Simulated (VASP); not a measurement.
Wanted: the native input for a VASP 6.6.1 run.

```yaml
Task: single point
Functional: PBE
Potentials_or_basis: VASP PAW PBE potentials, release 64 (Zr_sv, B)
Cutoff: 500 eV
k_mesh: 12 × 12 × 10
Occupations: fermi-dirac, width 0.1 eV
Spin: no spin polarisation
Dipole_correction: no
Further_INCAR_settings: ALGO = Normal; EDIFF = 1e-06; NBANDS = 16
```

The structure of ZrB2 lies in POSCAR:

```
ZrB2
1.0
    3.0377601894      0.0000000000      0.0000000000
   -1.5188800947      2.6307779450      0.0000000000
    0.0000000000      0.0000000000      3.3856172710
Zr B
1 2
Direct
    0.0000000000      0.0000000000      0.0000000000
    0.3333333333      0.6666666667      0.5000000000
    0.6666666667      0.3333333333      0.5000000000
```

These files were run (other wordings do the same):

INCAR

```
  ALGO = Normal
  EDIFF = 1E-6
  ENCUT = 500
  GGA = PE
  GGA_COMPAT = False
  ISIF = 2
  ISMEAR = -1
  LASPH = True
  LCHARG = False
  LREAL = False
  LWAVE = False
  NBANDS = 16
  NELM = 120
  PREC = Accurate
  SIGMA = 0.1
```

KPOINTS

```
k-points
0
Gamma
  12 12 10
```

Potentials or basis: VASP PAW PBE potentials, release 64 (Zr_sv, B).

The run is started by

```console
$ cat potpaw_PBE.64/Zr_sv/POTCAR potpaw_PBE.64/B/POTCAR > POTCAR
$ mpirun -np 1 vasp_std > vasp.out
```

Results of the run:

- Pressure: 40.7 GPa
- Band gap on the k mesh: zero (bands 9 and 10 overlap by 1.29 eV)

Caveat: the cell stands under pressure.

It took 27 s on 1 thread of Intel(R) Xeon(R) Processor (Emerald Rapids), on a shared host, peak memory 0.18 GiB.
